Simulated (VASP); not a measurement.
CuAu:

```
Au Cu
1.0
     1.44306    0.83315    4.25617
    -1.44306    0.83315    4.25617
     0.00000   -1.66630    4.25617
Au Cu
1 1
Direct
  0.00000 0.00000 0.00000
  0.50000 0.50000 0.50000
```

- Program: VASP 6.6.1
- Task: relaxation of cell and atoms
- Functional: RPBE
- Potentials or basis: VASP PAW PBE potentials, release 64 (Au, Cu)
- Cutoff: 600 eV
- k mesh: 11 × 11 × 11
- Occupations: fermi-dirac, width 0.05 eV
- Spin: no spin polarisation

At the start: pressure 3.9 GPa; volume 15.35 Å³/atom.

**Question.** Where does the relaxation end?

**Answer.** Over 10 steps the energy falls by 9.1 meV/atom and the volume is 15.78 Å³/atom (+2.8 %); space group R-3m (No. 166, to 0.1 Å) before and after.

Step by step:
| step | energy change (eV) | largest force (eV/Å) | pressure (GPa) | volume (Å³) |
| --- | --- | --- | --- | --- |
| 1 | 0.0000 | 0.0000 | 3.92 | 30.70 |
| 2 | -0.0060 | 0.0000 | -2.60 | 32.40 |
| 3 | -0.0121 | 0.0000 | 0.09 | 31.66 |
| 4 | -0.0121 | 0.0000 | -0.35 | 31.74 |
| 5 | -0.0121 | 0.0000 | -0.81 | 31.72 |
| 6 | -0.0121 | 0.0000 | -0.39 | 31.68 |
| 7 | -0.0141 | 0.0000 | -0.22 | 31.66 |
| 8 | -0.0180 | 0.0000 | -0.13 | 31.58 |
| 9 | -0.0181 | 0.0000 | -0.11 | 31.56 |
| 10 | -0.0181 | 0.0000 | 0.03 | 31.57 |

Final structure:
```
Au Cu
1.0
     1.43499    0.82849    4.42527
    -1.43499    0.82849    4.42527
     0.00000   -1.65698    4.42527
Au Cu
1 1
Direct
  0.00000 0.00000 0.00000
  0.50000 0.50000 0.50000
```

Caveat: the PAW data sets were made with another functional, which shifts forces and pressure a little.

The RPBE cell relaxation behind this (2 atoms in its input) took 21 min of wall time on one MPI rank of Intel Xeon Platinum 8259CL (Skylake/Cascade Lake). Launch command: `mpirun -np 1 vasp_std > vasp.out`. The host was shared with other jobs.
